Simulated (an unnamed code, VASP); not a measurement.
# Two plane-wave programs on I

The input POSCAR:

```
I
1.0
    0.0000000000      2.8664255572      2.8664255572
    2.8664255572      0.0000000000      2.8664255572
    2.8664255572      2.8664255572      0.0000000000
I
1
Direct
    0.0000000000      0.0000000000      0.0000000000
```

INCAR.step1

```
  PREC = Accurate
  ENCUT = 600
  ISMEAR = 0
  SIGMA = 0.1
  LREAL = False
  LASPH = True
  NELM = 100
  GGA = PE
  ALGO = Normal
  EDIFF = 1E-4
  LWAVE = True
  LCHARG = False
```

The input INCAR.step2:

```
  PREC = Accurate
  ENCUT = 600
  EDIFF = 1E-7
  ISMEAR = 0
  SIGMA = 0.1
  LREAL = False
  LASPH = True
  NELM = 100
  ALGO = Normal
  ISIF = 3
  LWAVE = False
  LCHARG = False
  METAGGA = R2SCAN
  LMIXTAU = True
  IBRION = 2
  NSW = 100
  EDIFFG = -0.01
  ISTART = 1
```

The input KPOINTS:

```
Automatic mesh
0
Gamma
  12 12 12
```

Input for the unnamed code:

```yaml
crystal:
  lattice:
    - [0.0, 2.8664255572, 2.8664255572]
    - [2.8664255572, 0.0, 2.8664255572]
    - [2.8664255572, 2.8664255572, 0.0]
  atoms:
    - { symbol: I, position: [0.0, 0.0, 0.0] }
basis:
  ecutwfc: 500
kpoints:
  mp_grid: { grid: [12, 12, 12] }
hamiltonian:
  xc: r2scan
scf:
  occupations: { method: gaussian, width: 0.1 }
output:
  forces: true
  stress: true
  eigenvalues: true
relax:
  adjacent_minimum: "off"
  f_tol: 0.01
  max_steps: 80
  cell: { stress_tol: 0.05 }
```

Alike in both runs: task relaxation of cell and atoms; functional r2SCAN; k mesh 12 × 12 × 12; occupations gaussian, width 0.1 eV; no spin polarisation.

|  | VASP | unnamed code |
| --- | --- | --- |
| version | VASP 6.6.1 | unnamed code |
| potentials or method | VASP PAW PBE potentials, release 64 (I), cutoff 600 eV | scalar-relativistic, plane waves, PAW |
| valence electrons in the cell | 7 | 17 |

```tsv
	VASP	unnamed code	unnamed code less VASP
gap on the k mesh at the Fermi level, each at its own relaxed structure (eV)	none	none	-
relaxed volume (Å³/atom)	35.38	35.39	+0.005
relaxed cell length with the largest relative difference (Å)	3.685	3.685	+0.0002
```

VASP's potentials were made for PBE, not for r2SCAN. A gap of «none» marks a metal or a gap that the smearing closes. VASP's potentials hold 7 valence electrons a cell and the unnamed code's 17, so a difference there can come from the potentials and not from the codes.

Neither program's run includes spin-orbit coupling. Noted on VASP's run: the volume moved by over 15 %.
